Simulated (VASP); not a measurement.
Input of a VASP 6.6.1 run:

The input INCAR:

```
PREC     = Accurate       # precision mode
ENCUT    = 520            # plane-wave cutoff, eV
EDIFF    = 1E-6           # SCF threshold, eV
ISMEAR   = -1             # smearing method
SIGMA    = 0.05           # smearing width, eV
LREAL    = False          # projectors in reciprocal space
LASPH    = True           # aspherical terms in the spheres
NELM     = 120            # most SCF steps
ALGO     = Normal         # electronic algorithm
ISIF     = 2              # what is computed and relaxed
LWAVE    = False          # write WAVECAR
LCHARG   = True           # write CHGCAR
GGA      = PS             # functional
LELF     = True           # ELF
LVHAR    = True         
NBANDS   = 28             # bands
GGA_COMPAT= False
```

The input KPOINTS:

```
regular mesh
0
Gamma
  5 5 4
```

Contents of POSCAR:

```
SrTiO3
1.0
    3.8914100000      0.0000000000      0.0000000000
    0.0000000000      3.8914100000      0.0000000000
    0.0000000000      0.0000000000      3.8914100000
Sr Ti O
1 1 3
Direct
    0.0000000000      0.0000000000      0.0000000000
    0.5000000000      0.5000000000      0.5000000000
    0.5000000000      0.5000000000      0.0000000000
    0.0000000000      0.5000000000      0.5000000000
    0.5000000000      0.0000000000      0.5000000000
```

Potentials or basis: VASP PAW PBE potentials, release 64 (Sr_sv, Ti_sv, O).

Launch:

```sh
$ cat potpaw_PBE.64/Sr_sv/POTCAR potpaw_PBE.64/Ti_sv/POTCAR potpaw_PBE.64/O/POTCAR > POTCAR
$ mpirun -np 1 vasp_std > vasp.out
```

(1) Estimate the pressure.

(2) Estimate the band gap on the k mesh.

Results:

(1) 0.7 GPa.

(2) 1.89 eV (least direct gap 2.16 eV).

Caveat: the PAW data sets were made with another functional, which shifts forces and pressure a little.

Timing: the PBEsol single point behind this (5 atoms in its input) took 32 s on one MPI rank of Intel Xeon 8481C. The host was shared with other jobs, which can slow a run.
